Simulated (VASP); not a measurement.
# Co (Pm-3m) in VASP: notebook

The runs below take Co through single point, relaxation of cell and atoms, with LDA.

Everything below comes from runs of VASP 6.6.1. Logs are shortened: lines on timing, memory, paths and dates and some standing lists are left out, and cuts for length are marked.

## (1) The cell of the first run

Symmetry: Pm-3m, No. 221, cubic system. Conventional cell: a = 2.281 Å, b = 2.281 Å, c = 2.281 Å, α = 90.00°, β = 90.00°, γ = 90.00°. Within 3.0 Å of Co (site symmetry m-3m) lie 6 Co at 2.28 Å.

This isn't the form of Co at room conditions, which is hcp.

## (2) Single point, LDA, collinear spin, ferromagnetic start (11.86 Å³/atom)

Contents of INCAR:

```
SYSTEM = Co
ALGO = Normal ; EDIFF = 1E-6
ENCUT = 690 ; GGA = CA
GGA_COMPAT = .False. ; ISIF = 2
ISMEAR = -1 ; ISPIN = 2
LASPH = .True. ; LCHARG = .False.
LMAXMIX = 4 ; LORBIT = 11
LREAL = .False. ; LWAVE = .False.
MAGMOM = -1.459 -1.459 ; NBANDS = 28
NELM = 200 ; PREC = Accurate
SIGMA = 0.05
```

Contents of KPOINTS:

```
k-points
0
Gamma
  14 14 14
  0 0 0
```

Contents of POSCAR:

```
Co
1.0
    0.0000000000      2.2805127382      2.2805127382
    2.2805127382      0.0000000000      2.2805127382
    2.2805127382      2.2805127382      0.0000000000
Co
2
Direct
    0.0000000000      0.0000000000      0.0000000000
    0.5000000000      0.5000000000      0.5000000000
```

Potentials or basis: VASP PAW LDA potentials, release 64 (Co_sv).

Launch:

```bash
$ cat potpaw_LDA.64/Co_sv/POTCAR > POTCAR
$ mpirun -np 1 vasp_std > vasp.out
```

OUTCAR:

```text
SYSTEM = Co
   EDIFF = 1E-6
   ENCUT = 690
   GGA = CA
   ISIF = 2
   ISMEAR = -1
   ISPIN = 2
   LASPH = .True.
   LORBIT = 11
   LREAL = .False.
   NELM = 200
   PREC = Accurate

 ion  position               nearest neighbor table
   1  0.000  0.000  0.000-   2 2.28   2 2.28   2 2.28   2 2.28   2 2.28   2 2.28
   2  0.500  0.500  0.500-   1 2.28   1 2.28   1 2.28   1 2.28   1 2.28   1 2.28

  LATTYP: Found a face centered cubic cell.
 ALAT       =     4.5610254764

  Lattice vectors:

 A1 = (   0.0000000000,   2.2805127382,   2.2805127382)
 A2 = (   2.2805127382,   0.0000000000,   2.2805127382)
 A3 = (   2.2805127382,   2.2805127382,   0.0000000000)

Analysis of symmetry for initial positions (statically):
=====================================================================
 Subroutine PRICEL returns following result:

  LATTYP: Found a simple cubic cell.
 ALAT       =     2.2805127382

  Lattice vectors:

 A1 = (  -2.2805127382,   0.0000000000,   0.0000000000)
 A2 = (   0.0000000000,   0.0000000000,   2.2805127382)
 A3 = (   0.0000000000,   2.2805127382,   0.0000000000)

   2 primitive cells build up your supercell.

 Routine SETGRP: Setting up the symmetry group for a
 face centered cubic supercell.

 Subroutine GETGRP returns: Found 48 space group operations
 (whereof 48 operations were pure point group operations)
 out of a pool of 48 trial point group operations.

The static configuration has the point symmetry O_h .

Analysis of symmetry for dynamics (positions and initial velocities):
=====================================================================
 Subroutine PRICEL returns following result:

  LATTYP: Found a simple cubic cell.
 ALAT       =     2.2805127382

  Lattice vectors:

 A1 = (  -2.2805127382,   0.0000000000,   0.0000000000)
 A2 = (   0.0000000000,   0.0000000000,   2.2805127382)
 A3 = (   0.0000000000,   2.2805127382,   0.0000000000)

   2 primitive cells build up your supercell.

 Routine SETGRP: Setting up the symmetry group for a
 face centered cubic supercell.

 Subroutine GETGRP returns: Found 48 space group operations
 (whereof 48 operations were pure point group operations)
 out of a pool of 48 trial point group operations.

The dynamic configuration has the point symmetry O_h .

Analysis of structural, dynamic, and magnetic symmetry:
=====================================================================
 Subroutine PRICEL returns following result:

  LATTYP: Found a simple cubic cell.
 ALAT       =     2.2805127382

  Lattice vectors:

 A1 = (  -2.2805127382,   0.0000000000,   0.0000000000)
 A2 = (   0.0000000000,   0.0000000000,   2.2805127382)
 A3 = (   0.0000000000,   2.2805127382,   0.0000000000)

   2 primitive cells build up your supercell.

 Routine SETGRP: Setting up the symmetry group for a
 face centered cubic supercell.

 Subroutine GETGRP returns: Found 48 space group operations
 (whereof 48 operations were pure point group operations)
 out of a pool of 48 trial point group operations.

The overall configuration has the point symmetry O_h .

 Subroutine INISYM returns: Found 48 space group operations
 (whereof 48 operations are pure point group operations),
 and found     2 'primitive' translations

----------------------------------------------------------------------------------------

                                     Primitive cell

  volume of cell :      11.8604

  direct lattice vectors                    reciprocal lattice vectors
    -2.280512738  0.000000000  0.000000000    -0.438497880  0.000000000  0.000000000
     0.000000000  0.000000000  2.280512738     0.000000000  0.000000000  0.438497880
     0.000000000  2.280512738  0.000000000     0.000000000  0.438497880  0.000000000

  length of vectors
     2.280512738  2.280512738  2.280512738     0.438497880  0.438497880  0.438497880

  position of ions in fractional coordinates (direct lattice)
     0.000000000  0.000000000  0.000000000

  ion indices of the primitive-cell ions
   primitive index   ion index
                 1           1

----------------------------------------------------------------------------------------

 KPOINTS: k-points

Automatic generation of k-mesh.
 Grid dimensions read from file:
 generate k-points for:   14   14   14

 Generating k-lattice:

  Cartesian coordinates                     Fractional coordinates (reciprocal lattice)
    -0.015660639  0.015660639  0.015660639     0.071428571  0.000000000  0.000000000
     0.015660639 -0.015660639  0.015660639     0.000000000  0.071428571  0.000000000
     0.015660639  0.015660639 -0.015660639     0.000000000  0.000000000  0.071428571

  Length of vectors
     0.027125022  0.027125022  0.027125022

  Shift w.r.t. Gamma in fractional coordinates (k-lattice)
     0.000000000  0.000000000  0.000000000

 Subroutine IBZKPT returns following result:
 ===========================================

 Found    104 irreducible k-points:

 Following reciprocal coordinates:
            Coordinates               Weight
  0.000000  0.000000  0.000000      1.000000
  0.071429  0.000000  0.000000      8.000000
  0.142857  0.000000  0.000000      8.000000
  0.214286  0.000000  0.000000      8.000000
  0.285714  0.000000  0.000000      8.000000
  0.357143  0.000000  0.000000      8.000000
[... 16 lines left out ...]
  0.214286  0.142857  0.000000     24.000000
  0.285714  0.142857  0.000000     24.000000
 [... further k-points ...]
   k-points           NKPTS =    104   k-points in BZ     NKDIM =    104   number of bands    NBANDS=     28
   number of dos      NEDOS =    301   number of ions     NIONS =      2
   total plane-waves  NPLWV =  21952
   dimension x,y,z NGX =    28 NGY =   28 NGZ =   28
   dimension x,y,z NGXF=    56 NGYF=   56 NGZF=   56
   ions per type =               2
   NGX,Y,Z   is equivalent  to a cutoff of  14.43, 14.43, 14.43 a.u.
   NGXF,Y,Z  is equivalent  to a cutoff of  28.87, 28.87, 28.87 a.u.
 SYSTEM =  Co
   PREC   = accura    normal or accurate (medium, high low for compatibility)
   ISTART =      0    job   : 0-new  1-cont  2-samecut
   ICHARG =      2    charge: 1-file 2-atom 10-const
   ISPIN  =      2    spin polarized calculation?
   LNONCOLLINEAR =      F non collinear calculations
   LSORBIT =      F    spin-orbit coupling
   LASPH  =      T    aspherical Exc in radial PAW
   ENCUT  =  690.0 eV  50.71 Ry    7.12 a.u.   6.91  6.91  6.91*2*pi/ulx,y,z
   NELM   =    200;   NELMIN=  2; NELMDL= -5     # of ELM steps
   EDIFF  = 0.1E-05   stopping-criterion for ELM
   LREAL  =      F    real-space projection
   EDIFFG = 0.1E-04   stopping-criterion for IOM
   NSW    =      0    number of steps for IOM
   IBRION =     -1    ionic relax: 0-MD 1-quasi-New 2-CG
   NFREE  =      0    steps in history (QN), initial steepest desc. (CG)
   ISIF   =      2    stress and relaxation
   ISYM   =      2    0-nonsym 1-usesym 2-fastsym
   POTIM  = 0.5000    time-step for ionic-motion
   TEBEG  =    0.0;   TEEND  =   0.0 temperature during run
   PSTRESS=    0.0 pullay stress
   NELECT =      34.0000    total number of electrons
   NUPDOWN=      -1.0000    fix difference up-down
   EMIN   =  10.00;   EMAX   =-10.00  energy-range for DOS
   EFERMI =   0.00;   METHOD = LEGACY
   ISMEAR =    -1;   SIGMA  =   0.05  broadening in eV -4-tet -1-fermi 0-gaus
   EFERMI_NEDOS =   21; number of points for ismear=-14 and -15
   IALGO  =     38    algorithm
   IMIX   =      4    mixing-type and parameters
     AMIX     =   0.40;   BMIX     =  1.00
     AMIX_MAG =   1.60;   BMIX_MAG =  1.00
  volume/ion in A,a.u.               =      11.86        80.04
  Fermi-wavevector in a.u.,A,eV,Ry     =   1.845831  3.488115 46.356309  3.407093
  Thomas-Fermi vector in A             =   2.897009
   LORBIT       =     11    0 simple, 1 ext, 2 COOP (PROOUT), +10 PAW based schemes
   GGA     = CA    functional components
   LHFCALC =     F    Hartree Fock is set to
   AEXX    =    0.0000 exact exchange contribution
   IVDW    =     0    specifies the selected vdW correction
   LEPSILON=     F    determine dielectric tensor
   LRPA    =     F    only Hartree local field effects (RPA)
 spin polarized calculation
  energy-cutoff  :      690.00
  volume of cell :       23.72
 maximum number of plane-waves:       990
   NGX = 13   NGY = 13   NGZ = 13

 number of electron      34.0000028 magnetization      -3.1043158

 Free energy of the ion-electron system (eV)
  ---------------------------------------------------
  ext. energy  EPLUGINS =         0.00000000
  ---------------------------------------------------
  free energy    TOTEN  =       -14.59201282 eV

  energy without entropy =      -14.56501984  energy(sigma->0) =      -14.57851633

 E-fermi :  10.3969     XC(G=0): -13.6451

 val. band max:       10.3954211763   @ k =  -0.3571   0.0714   0.0000
 cond. band min:      10.3974532278   @ k =   0.4286   0.3571   0.0000
 fundamental gap:      0.0020320515
 Fermi energy:        10.3968649959

 spin component 1

 k-point     1 :       0.0000    0.0000    0.0000
  band No.  band energies     occupation
      1     -82.8195      1.00000
      2     -82.6437      1.00000
      3     -46.7942      1.00000
      4     -46.7942      1.00000
      5     -46.7942      1.00000
      6     -46.4518      1.00000
[... 20 lines left out ...]
     27      30.5319      0.00000
     28      30.5319      0.00000

 k-point     2 :       0.0714    0.0000    0.0000
  band No.  band energies     occupation
      1     -82.8172      1.00000
      2     -82.6458      1.00000
      3     -46.7907      1.00000
      4     -46.7901      1.00000
      5     -46.7901      1.00000
      6     -46.4574      1.00000
[... 20 lines left out ...]
     27      29.9811      0.00000
     28      30.0030      0.00000

 k-point     3 :       0.1429    0.0000    0.0000
  band No.  band energies     occupation
      1     -82.8105      1.00000
      2     -82.6522      1.00000
      3     -46.7810      1.00000
      4     -46.7782      1.00000
      5     -46.7782      1.00000
      6     -46.4727      1.00000
[... 616 lines left out ...]
      3     -46.8050      1.00000
      4     -46.8045      1.00000
      5     -46.6786      1.00000
      6     -46.5801      1.00000
[... 20 lines left out ...]
     27      31.3954      0.00000
     28      32.0836      0.00000

 k-point    24 :       0.2857    0.1429    0.0000
  band No.  band energies     occupation
      1     -82.7902      1.00000
      2     -82.6716      1.00000
      3     -46.7975      1.00000
      4     -46.7959      1.00000
      5     -46.6380      1.00000
      6     -46.6247      1.00000
[... 20 lines left out ...]
     27      30.7858      0.00000
     28      33.3737      0.00000

 [... further k-points ...]

 spin component 2

 k-point     1 :       0.0000    0.0000    0.0000
  band No.  band energies     occupation
      1     -84.5443      1.00000
      2     -84.3768      1.00000
      3     -48.4568      1.00000
      4     -48.4568      1.00000
      5     -48.4568      1.00000
      6     -48.1327      1.00000
[... 20 lines left out ...]
     27      30.1993      0.00000
     28      30.1993      0.00000

 k-point     2 :       0.0714    0.0000    0.0000
  band No.  band energies     occupation
      1     -84.5422      1.00000
      2     -84.3789      1.00000
      3     -48.4535      1.00000
      4     -48.4529      1.00000
      5     -48.4529      1.00000
      6     -48.1379      1.00000
[... 20 lines left out ...]
     27      29.6144      0.00000
     28      29.6154      0.00000

 k-point     3 :       0.1429    0.0000    0.0000
  band No.  band energies     occupation
      1     -84.5358      1.00000
      2     -84.3849      1.00000
      3     -48.4442      1.00000
      4     -48.4416      1.00000
      5     -48.4416      1.00000
      6     -48.1523      1.00000
[... 616 lines left out ...]
      3     -48.4668      1.00000
      4     -48.4663      1.00000
      5     -48.3473      1.00000
      6     -48.2535      1.00000
[... 20 lines left out ...]
     27      31.0312      0.00000
     28      31.5539      0.00000

 k-point    24 :       0.2857    0.1429    0.0000
  band No.  band energies     occupation
      1     -84.5164      1.00000
      2     -84.4034      1.00000
      3     -48.4595      1.00000
      4     -48.4581      1.00000
      5     -48.3089      1.00000
      6     -48.2956      1.00000
[... 20 lines left out ...]
     27      30.4218      0.00000
     28      32.8736      0.00000

 [... further k-points ...]

------------------------ aborting loop because EDIFF is reached ----------------------------------------

  FORCE on cell =-STRESS in cart. coord.  units (eV):
  Direction    XX          YY          ZZ          XY          YZ          ZX
  --------------------------------------------------------------------------------------
  -------------------------------------------------------------------------------------
  Total       -1.0666999     -1.0666999     -1.0666999      0.0000000      0.0000000      0.0000000
  in kB      -72.0485632    -72.0485632    -72.0485632      0.0000000      0.0000000      0.0000000
  external PRESSURE =     -72.0485632 kB  Pullay stress =       0.0000000 kB

 VOLUME and BASIS-vectors are now :
 -----------------------------------------------------------------------------
  energy-cutoff  :      690.00
  volume of cell :       23.72
      direct lattice vectors                 reciprocal lattice vectors
     0.000000000  2.280512738  2.280512738    -0.219248940  0.219248940  0.219248940
     2.280512738  0.000000000  2.280512738     0.219248940 -0.219248940  0.219248940
     2.280512738  2.280512738  0.000000000     0.219248940  0.219248940 -0.219248940

 POSITION                                       TOTAL-FORCE (eV/Angst)
 -----------------------------------------------------------------------------------
      0.00000      0.00000      0.00000        -0.000000      0.000000     -0.000000
      2.28051      2.28051      2.28051         0.000000     -0.000000      0.000000
 -----------------------------------------------------------------------------------
    total drift:                                0.000000      0.000000      0.000000

  FREE ENERGIE OF THE ION-ELECTRON SYSTEM (eV)
  ---------------------------------------------------
  free  energy   TOTEN  =       -14.5920128209 eV

  energy  without entropy=      -14.5650198378  energy(sigma->0) =      -14.57851633

 total charge

# of ion       s       p       d       tot
------------------------------------------
    1        2.267   6.095   6.774  15.136
    2        2.267   6.095   6.774  15.136
--------------------------------------------------
tot          4.535  12.191  13.547  30.273

 magnetization (x)

# of ion       s       p       d       tot
------------------------------------------
    1       -0.005  -0.003  -1.523  -1.531
    2       -0.005  -0.003  -1.523  -1.531
--------------------------------------------------
tot         -0.010  -0.007  -3.046  -3.062
```

Run time: 2.8 min. Hardware: 1 thread of Intel Xeon Platinum 8375C at 2.90GHz (Ice Lake), shared host; peak memory 0.25 GiB.

Results:

```yaml
Free_energy: -14.5920 eV
Pressure: -7.2 GPa
Net_moment: -3.10 μB per cell
Site_moments: Co -1.53 μB
Valence_electrons_inside_the_program's_atomic_spheres: Co 15.14
```

Caveat: the cell stands under tension.

## (3) Single point, LDA, collinear spin, ferromagnetic start

Contents of INCAR:

```
SYSTEM = Co
PREC     = Accurate       ! precision mode
ENCUT    = 690            ! plane-wave cutoff, eV
EDIFF    = 1E-6           ! SCF threshold, eV
ISMEAR   = -1             ! smearing method
SIGMA    = 0.05           ! smearing width, eV
LREAL    = .False.        ! projectors in reciprocal space
LASPH    = .True.         ! aspherical terms in the spheres
NELM     = 200            ! most SCF steps
ALGO     = Normal         ! electronic algorithm
ISIF     = 2              ! what is computed and relaxed
LWAVE    = .False.        ! write WAVECAR
LCHARG   = .False.        ! write CHGCAR
ISPIN    = 2              ! spin polarisation
MAGMOM   = 1.515          ! initial moments
LORBIT   = 11             ! projections on sites
LMAXMIX  = 4              ! l up to which the mixer works
GGA      = CA             ! functional
NBANDS   = 18             ! bands
GGA_COMPAT= .False.
```

Contents of KPOINTS:

```
Automatic mesh
0
Gamma
  23 23 23
  0 0 0
```

Contents of POSCAR:

```
Co
1.0
    2.2550773701      0.0000000000      0.0000000000
    0.0000000000      2.2550773701      0.0000000000
    0.0000000000      0.0000000000      2.2550773701
Co
1
Direct
    0.0000000000      0.0000000000      0.0000000000
```

Potentials or basis: VASP PAW LDA potentials, release 64 (Co_sv).

Launch:

```bash
$ cat potpaw_LDA.64/Co_sv/POTCAR > POTCAR
$ mpirun -np 1 vasp_std > vasp.out
```

It took 4.6 min on 1 thread of AMD EPYC, shared host; peak memory 0.22 GiB.

Results (log left out):

```yaml
Free_energy: -7.3048 eV
Pressure: -1.2 GPa
Net_moment: 1.51 μB per cell
Site_moments: Co +1.49 μB
Valence_electrons_inside_the_program's_atomic_spheres: Co 15.16
```

Levels at points of the mesh, in eV from the Fermi level:
Spin up:
| k point | band 7 | band 8 | band 9 | band 10 | band 11 | band 12 |
| --- | --- | --- | --- | --- | --- | --- |
| (0.00, 0.00, 0.00) | -4.53 | -0.49 | -0.49 | -0.49 | 20.24 | 20.24 |
Spin down:
| k point | band 5 | band 6 | band 7 | band 8 | band 9 | band 10 | band 11 | band 12 |
| --- | --- | --- | --- | --- | --- | --- | --- | --- |
| (0.00, 0.00, 0.00) | -8.53 | -3.47 | -3.47 | 1.18 | 1.18 | 1.18 | 20.57 | 20.57 |

## (4) Single point, LDA, collinear spin, ferromagnetic start

Contents of INCAR:

```
SYSTEM = Co
  PREC = Accurate
  ENCUT = 600
  EDIFF = 1E-6
  ISMEAR = -1
  SIGMA = 0.05
  LREAL = .False.
  LASPH = .True.
  NELM = 200
  ALGO = Normal
  ISIF = 2
  LWAVE = .False.
  LCHARG = .True.
  ISPIN = 2
  MAGMOM = 1.7
  LORBIT = 11
  LMAXMIX = 4
  GGA = CA
  LELF = .True.
  LVHAR = .True.
  NBANDS = 14
  GGA_COMPAT = .False.
```

Contents of KPOINTS:

```
regular mesh
0
Gamma
  14 14 14
  0 0 0
```

POSCAR is that of step 3.

Potentials or basis: VASP PAW LDA potentials, release 64 (Co).

Launch:

```bash
$ cat potpaw_LDA.64/Co/POTCAR > POTCAR
$ mpirun -np 1 vasp_std > vasp.out
```

It took 61 s on 1 thread of Intel Xeon 8259CL, shared host; peak memory 0.11 GiB.

It converged, with:

| Item | Value |
| --- | --- |
| Free energy | -7.2699 eV |
| Pressure | -1.4 GPa |
| Net moment | 1.49 μB per cell |
| Site moments | Co +1.48 μB |
| Valence electrons inside the program's atomic spheres | Co 8.37 |

Levels at points of the mesh, in eV from the Fermi level:
Spin up:
| k point | band 3 | band 4 | band 5 | band 6 | band 7 | band 8 |
| --- | --- | --- | --- | --- | --- | --- |
| (0.00, 0.00, 0.00) | -4.49 | -0.47 | -0.47 | -0.47 | 20.34 | 20.34 |
| (0.50, 0.00, 0.00) | -1.82 | -1.82 | -1.46 | -0.35 | 4.45 | 24.51 |
| (0.50, 0.50, 0.00) | -1.55 | -1.55 | 0.64 | 5.37 | 5.37 | 11.88 |
| (0.50, 0.50, 0.50) | -4.23 | 0.71 | 0.71 | 12.74 | 12.74 | 12.74 |
Spin down:
```
           k point  band 2  band 3  band 4  band 5  band 6  band 7
(0.00, 0.00, 0.00)   -3.45   -3.45    1.17    1.17    1.17   20.68
(0.50, 0.00, 0.00)   -2.85   -1.26   -0.31   -0.31    1.30    5.40
(0.50, 0.50, 0.00)   -2.38    0.00    0.00    1.99    5.66    5.66
(0.50, 0.50, 0.50)   -3.00   -3.00    2.07    2.07   13.15   13.15
```

[end of part 1 of 2]
